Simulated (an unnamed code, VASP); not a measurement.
TiN in VASP and in the unnamed code

```
Ti N
1.0
     0.00000    2.07305    2.07305
     2.07305    0.00000    2.07305
     2.07305    2.07305    0.00000
Ti N
1 1
Direct
  0.00000 0.00000 0.00000
  0.50000 0.50000 0.50000
```

Alike in both runs: task single point; functional r2SCAN; k mesh 18 × 18 × 18; occupations gaussian, width 0.1 eV; no spin polarisation.

|  | VASP | unnamed code |
| --- | --- | --- |
| version | VASP 6.6.1 | unnamed code |
| potentials or method | VASP PAW PBE potentials, release 64 (Ti_sv, N_h) | scalar-relativistic, plane waves, PAW |
| plane-wave cutoff (eV) | 1460 | 500 |
| valence electrons in the cell | 17 | 17 |

VASP gave:

```
gap on the k mesh at the Fermi level (eV) : none
pressure (GPa)                            : 22.6
```

Question: Which values does the unnamed code return?

Answer: gap on the k mesh at the Fermi level (eV): none; pressure (GPa): 20.8.

VASP's potentials were made for PBE, not for r2SCAN. A gap of «none» marks a metal or a gap that the smearing closes. With one functional, cell and mesh, what is left measures potentials, basis and numerics.

How long it took:

- unnamed code: 7.3 s of wall time on 1 thread of an Arm Neoverse V2, started by `dft run input.yaml --threads 1 --pin off --max-ram 2560MiB --backend cpu --events-out ev --progress --plain --runs-dir out`.

Each time is that of a single run on a shared host, so it is rough. A time includes anything else that the run computed. The unnamed code was a development build. These times show the scale of the cost.
